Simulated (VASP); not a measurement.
# TiAl5 (P-6m2) in VASP: relaxation of cell and atoms with PBE

Aim: the relaxation of cell and atoms of TiAl5 with PBE.

All numbers are computed with VASP 6.6.1; they aren't measurements. Logs are shortened: lines on timing, memory, paths and dates and some standing lists are left out, and cuts for length are marked.

## 1. The cell of the first run

The structure is hexagonal, space group P-6m2 (No. 187). Conventional cell: a = 2.871 Å, b = 2.871 Å, c = 14.027 Å, α = 90.00°, β = 90.00°, γ = 120.00°. Ti (site symmetry -6m2) has 6 Al at 2.82 Å and 6 Ti at 2.87 Å within 3.7 Å. Al (site symmetry 3m) has 3 Ti at 2.82 Å and 9 Al at 2.85 to 2.87 Å within 3.7 Å. Within 3.8 Å of Al (site symmetry 3m) lie 12 Al at 2.85 to 2.93 Å. Al (site symmetry -6m2) has 12 Al at 2.87 to 2.93 Å within 3.8 Å.

The cell was generated, and may not be a known phase.

## 2. Relaxation of cell and atoms, PBE

Contents of INCAR:

```
SYSTEM = TiAl5
  ALGO = Normal
  EDIFF = 1E-7
  EDIFFG = -0.01
  ENCUT = 500
  GGA = PE
  GGA_COMPAT = .FALSE.
  IBRION = 2
  ISIF = 3
  ISMEAR = 0
  LASPH = .TRUE.
  LCHARG = .FALSE.
  LREAL = .FALSE.
  LWAVE = .FALSE.
  NELM = 120
  NELMIN = 4
  NSW = 100
  PREC = Accurate
  SIGMA = 0.1
```

Contents of KPOINTS:

```
k-points
0
G
  18 18 4
  0 0 0
```

Contents of POSCAR:

```
TiAl5
1.0
    2.8712519455      0.0000000000      0.0000000000
   -1.4356259728      2.4865771255      0.0000000000
    0.0000000000      0.0000000000     14.0273290996
Ti Al
1 5
Direct
    0.6666666667      0.3333333333      0.0000000000
    0.0000000000      0.0000000000      0.8369786487
    0.6666666667      0.3333333333      0.6718511797
    0.0000000000      0.0000000000      0.5000000000
    0.6666666667      0.3333333333      0.3281488203
    0.0000000000      0.0000000000      0.1630213513
```

Potentials or basis: VASP PAW PBE potentials, release 64 (Ti_sv, Al).

The run is started by

```
$ cat potpaw_PBE.64/Ti_sv/POTCAR potpaw_PBE.64/Al/POTCAR > POTCAR
$ mpirun -np 1 vasp_std > vasp.out
```

OUTCAR:

```text
SYSTEM = TiAl5
   EDIFF = 1E-7
   EDIFFG = -0.01
   ENCUT = 500
   GGA = PE
   IBRION = 2
   ISIF = 3
   ISMEAR = 0
   LASPH = .TRUE.
   LREAL = .FALSE.
   NELM = 120
   NELMIN = 4
   NSW = 100
   PREC = Accurate

 ion  position               nearest neighbor table
   1  0.667  0.333  0.000-   2 2.82   6 2.82   2 2.82   6 2.82   2 2.82   6 2.82
   2  0.000  0.000  0.837-   1 2.82   1 2.82   1 2.82   3 2.85   3 2.85   3 2.85
   3  0.667  0.333  0.672-   2 2.85   2 2.85   2 2.85   4 2.93   4 2.93   4 2.93
   4  0.000  0.000  0.500-   3 2.93   5 2.93   3 2.93   5 2.93   3 2.93   5 2.93
   5  0.667  0.333  0.328-   6 2.85   6 2.85   6 2.85   4 2.93   4 2.93   4 2.93
   6  0.000  0.000  0.163-   1 2.82   1 2.82   1 2.82   5 2.85   5 2.85   5 2.85

  LATTYP: Found a hexagonal cell.
 ALAT       =     2.8712519455
 C/A-ratio  =     4.8854399983

  Lattice vectors:

 A1 = (   2.8712519455,   0.0000000000,   0.0000000000)
 A2 = (  -1.4356259728,   2.4865771255,   0.0000000000)
 A3 = (   0.0000000000,   0.0000000000,  14.0273290996)

Analysis of symmetry for initial positions (statically):
=====================================================================
 Subroutine PRICEL returns:
 Original cell was already a primitive cell.

 Routine SETGRP: Setting up the symmetry group for a
 hexagonal supercell.

 Subroutine GETGRP returns: Found 12 space group operations
 (whereof 12 operations were pure point group operations)
 out of a pool of 24 trial point group operations.

The static configuration has the point symmetry D_3h.

Analysis of symmetry for dynamics (positions and initial velocities):
=====================================================================
 Subroutine PRICEL returns:
 Original cell was already a primitive cell.

 Routine SETGRP: Setting up the symmetry group for a
 hexagonal supercell.

 Subroutine GETGRP returns: Found 12 space group operations
 (whereof 12 operations were pure point group operations)
 out of a pool of 24 trial point group operations.

The dynamic configuration has the point symmetry D_3h.

 Subroutine INISYM returns: Found 12 space group operations
 (whereof 12 operations are pure point group operations),
 and found     1 'primitive' translations

----------------------------------------------------------------------------------------

                                     Primitive cell

  volume of cell :     100.1494

  direct lattice vectors                    reciprocal lattice vectors
     2.871251946  0.000000000  0.000000000     0.348280130  0.201079627  0.000000000
    -1.435625973  2.486577126  0.000000000     0.000000000  0.402159253  0.000000000
     0.000000000  0.000000000 14.027329100     0.000000000  0.000000000  0.071289409

  length of vectors
     2.871251946  2.871251946 14.027329100     0.402159253  0.402159253  0.071289409

  position of ions in fractional coordinates (direct lattice)
     0.666666667  0.333333333  0.000000000
     0.000000000  0.000000000  0.836978649
     0.666666667  0.333333333  0.671851180
     0.000000000  0.000000000  0.500000000
     0.666666667  0.333333333  0.328148820
     0.000000000  0.000000000  0.163021351

  ion indices of the primitive-cell ions
   primitive index   ion index
                 1           1
                 2           2
                 3           3
                 4           4
                 5           5
                 6           6

----------------------------------------------------------------------------------------

 KPOINTS: k-points

Automatic generation of k-mesh.
 Grid dimensions read from file:
 generate k-points for:   18   18    4

 Generating k-lattice:

  Cartesian coordinates                     Fractional coordinates (reciprocal lattice)
     0.019348896  0.011171090  0.000000000     0.055555556  0.000000000  0.000000000
     0.000000000  0.022342181  0.000000000     0.000000000  0.055555556  0.000000000
     0.000000000  0.000000000  0.017822352     0.000000000  0.000000000  0.250000000

  Length of vectors
     0.022342181  0.022342181  0.017822352

  Shift w.r.t. Gamma in fractional coordinates (k-lattice)
     0.000000000  0.000000000  0.000000000

 Subroutine IBZKPT returns following result:
 ===========================================

 Found    111 irreducible k-points:

 Following reciprocal coordinates:
            Coordinates               Weight
  0.000000  0.000000  0.000000      1.000000
  0.055556 -0.000000  0.000000      6.000000
  0.111111 -0.000000  0.000000      6.000000
  0.166667 -0.000000  0.000000      6.000000
  0.222222  0.000000  0.000000      6.000000
  0.277778  0.000000  0.000000      6.000000
[... 16 lines left out ...]
  0.333333  0.111111  0.000000     12.000000
  0.388889  0.111111  0.000000     12.000000
 [... further k-points ...]
   k-points           NKPTS =    111   k-points in BZ     NKDIM =    111   number of bands    NBANDS=     17
   number of dos      NEDOS =    301   number of ions     NIONS =      6
   total plane-waves  NPLWV =  62208
   dimension x,y,z NGX =    24 NGY =   24 NGZ =  108
   dimension x,y,z NGXF=    48 NGYF=   48 NGZF=  216
   ions per type =               1   5
   NGX,Y,Z   is equivalent  to a cutoff of  13.90, 13.90, 12.80 a.u.
   NGXF,Y,Z  is equivalent  to a cutoff of  27.79, 27.79, 25.60 a.u.
 SYSTEM =  TiAl5
   PREC   = accura    normal or accurate (medium, high low for compatibility)
   ISTART =      0    job   : 0-new  1-cont  2-samecut
   ICHARG =      2    charge: 1-file 2-atom 10-const
   ISPIN  =      1    spin polarized calculation?
   LNONCOLLINEAR =      F non collinear calculations
   LSORBIT =      F    spin-orbit coupling
   LASPH  =      T    aspherical Exc in radial PAW
   ENCUT  =  500.0 eV  36.75 Ry    6.06 a.u.   5.23  5.23 25.58*2*pi/ulx,y,z
   NELM   =    120;   NELMIN=  4; NELMDL= -5     # of ELM steps
   EDIFF  = 0.1E-06   stopping-criterion for ELM
   LREAL  =      F    real-space projection
   EDIFFG = -.1E-01   stopping-criterion for IOM
   NSW    =    100    number of steps for IOM
   IBRION =      2    ionic relax: 0-MD 1-quasi-New 2-CG
   NFREE  =      1    steps in history (QN), initial steepest desc. (CG)
   ISIF   =      3    stress and relaxation
   ISYM   =      2    0-nonsym 1-usesym 2-fastsym
   POTIM  = 0.5000    time-step for ionic-motion
   TEBEG  =    0.0;   TEEND  =   0.0 temperature during run
   PSTRESS=    0.0 pullay stress
   NELECT =      27.0000    total number of electrons
   NUPDOWN=      -1.0000    fix difference up-down
   EMIN   =  10.00;   EMAX   =-10.00  energy-range for DOS
   EFERMI =   0.00;   METHOD = LEGACY
   ISMEAR =     0;   SIGMA  =   0.10  broadening in eV -4-tet -1-fermi 0-gaus
   EFERMI_NEDOS =   21; number of points for ismear=-14 and -15
   IALGO  =     38    algorithm
   IMIX   =      4    mixing-type and parameters
     AMIX     =   0.40;   BMIX     =  1.00
     AMIX_MAG =   1.60;   BMIX_MAG =  1.00
  volume/ion in A,a.u.               =      16.69       112.64
  Fermi-wavevector in a.u.,A,eV,Ry     =   1.057580  1.998537 15.217791  1.118476
  Thomas-Fermi vector in A             =   2.192858
   LORBIT       =      0    0 simple, 1 ext, 2 COOP (PROOUT), +10 PAW based schemes
   GGA     = PE    functional components
   LHFCALC =     F    Hartree Fock is set to
   AEXX    =    0.0000 exact exchange contribution
   IVDW    =     0    specifies the selected vdW correction
   LEPSILON=     F    determine dielectric tensor
   LRPA    =     F    only Hartree local field effects (RPA)
 conjugate gradient relaxation of ions
 non-spin polarized calculation
 Gauss-broadening in eV      SIGMA  =   0.10
  energy-cutoff  :      500.00
  volume of cell :      100.15
 maximum number of plane-waves:      2576
 NGX is ok and might be reduce to    24
   NGX = 11   NGY = 11   NGZ = 51

--------------------------------------- Ionic step        1  -------------------------------------------

 number of electron      27.0000001 magnetization

 Free energy of the ion-electron system (eV)
  ---------------------------------------------------
  ext. energy  EPLUGINS =         0.00000000
  ---------------------------------------------------
  free energy    TOTEN  =       -26.98464855 eV

  energy without entropy =      -26.96668224  energy(sigma->0) =      -26.97566539

------------------------ aborting loop because EDIFF is reached ----------------------------------------

  FORCE on cell =-STRESS in cart. coord.  units (eV):
  Direction    XX          YY          ZZ          XY          YZ          ZX
  --------------------------------------------------------------------------------------
  -------------------------------------------------------------------------------------
  Total       -0.1322871     -0.1322871     -0.5448307      0.0000000      0.0000000      0.0000000
  in kB       -2.1163136     -2.1163136     -8.7161342      0.0000000      0.0000000      0.0000000
  external PRESSURE =      -4.3162538 kB  Pullay stress =       0.0000000 kB
[... 145 lines left out ...]
  energy  without entropy=      -26.9688937232  energy(sigma->0) =      -26.97786850

--------------------------------------- Ionic step        5  -------------------------------------------

 number of electron      27.0000002 magnetization

 Free energy of the ion-electron system (eV)
  ---------------------------------------------------
  ext. energy  EPLUGINS =         0.00000000
  ---------------------------------------------------
  free energy    TOTEN  =       -26.98688378 eV

  energy without entropy =      -26.96890155  energy(sigma->0) =      -26.97789267

 E-fermi :   8.0035     XC(G=0): -10.4251

 val. band max:        8.0011363394   @ k =   0.5000   0.0000   0.0000
 cond. band min:       8.0088011737   @ k =   0.4444   0.0000   0.5000
 fundamental gap:      0.0076648343
 Fermi energy:         8.0035448462

 k-point     1 :       0.0000    0.0000    0.0000
  band No.  band energies     occupation
      1     -48.6328      2.00000
      2     -24.9926      2.00000
      3     -24.5364      2.00000
      4     -24.5364      2.00000
      5      -2.7804      2.00000
      6      -2.1941      2.00000
[... 9 lines left out ...]
     16      10.5147      0.00000
     17      10.5147      0.00000
[... 443 lines left out ...]
      1     -48.5394      2.00000
      2     -25.0700      2.00000
      3     -24.8969      2.00000
      4     -24.7058      2.00000
      5       2.0671      2.00000
      6       2.5637      2.00000
[... 9 lines left out ...]
     16       8.3177      0.00001
     17       9.2833      0.00000

 [... further k-points ...]

------------------------ aborting loop because EDIFF is reached ----------------------------------------

  FORCE on cell =-STRESS in cart. coord.  units (eV):
  Direction    XX          YY          ZZ          XY          YZ          ZX
  --------------------------------------------------------------------------------------
  -------------------------------------------------------------------------------------
  Total       -0.0164369     -0.0164369      0.0252243      0.0000000     -0.0000000      0.0000000
  in kB       -0.2641158     -0.2641158      0.4053158      0.0000000     -0.0000000      0.0000000
  external PRESSURE =      -0.0409719 kB  Pullay stress =       0.0000000 kB
[... 21 lines left out ...]
  FREE ENERGIE OF THE ION-ELECTRON SYSTEM (eV)
  ---------------------------------------------------
  free  energy   TOTEN  =       -26.9868837839 eV

  energy  without entropy=      -26.9689015467  energy(sigma->0) =      -26.97789267

 reached required accuracy - stopping structural energy minimisation
```

Run time: 21 min. Hardware: 1 thread of Oxide Virtual Turin-like, shared host; peak memory 0.33 GiB.

What came out:

| Property | Result |
| --- | --- |
| Free energy | -26.9869 eV |
| Relaxed volume | 16.62 Å³/atom |
| Relaxed cell | a = 2.872 Å, b = 2.872 Å, c = 13.954 Å, α = 90.00°, β = 90.00°, γ = 120.00° |
| Space group after relaxing (to 0.1 Å) | P-6m2 (No. 187) |
| Energy gained by relaxing | 0.4 meV/atom |
| Ionic steps | 5 |
| Pressure after relaxing | 0.0 GPa |
| Largest force after relaxing | 0.006 eV/Å |

Forces in eV/Å, atoms in the order of the input:
```
Ti   0.000  0.000  0.000
Al   0.000  0.000  0.006
Al   0.000  0.000 -0.005
Al   0.000  0.000  0.000
Al   0.000  0.000  0.005
Al   0.000  0.000 -0.006
```

Step by step:
```tsv
step	energy change (eV)	largest force (eV/Å)	pressure (GPa)	volume (Å³)
1	0.0000	0.0870	-0.43	100.15
2	-0.0018	0.0376	0.15	99.50
3	-0.0018	0.0365	0.17	99.48
4	-0.0022	0.0157	0.05	99.64
5	-0.0022	0.0057	0.00	99.71
```

Final structure:
```
CELL_PARAMETERS angstrom
2.87244 0.00000 0.00000
-1.43622 2.48761 0.00000
0.00000 0.00000 13.95414
ATOMIC_POSITIONS crystal
Ti 0.66667 0.33333 0.00000
Al 0.00000 0.00000 0.83754
Al 0.66667 0.33333 0.67155
Al 0.00000 0.00000 0.50000
Al 0.66667 0.33333 0.32845
Al 0.00000 0.00000 0.16246
```

Caveat: the highest band is partly filled, so the run has too few bands.
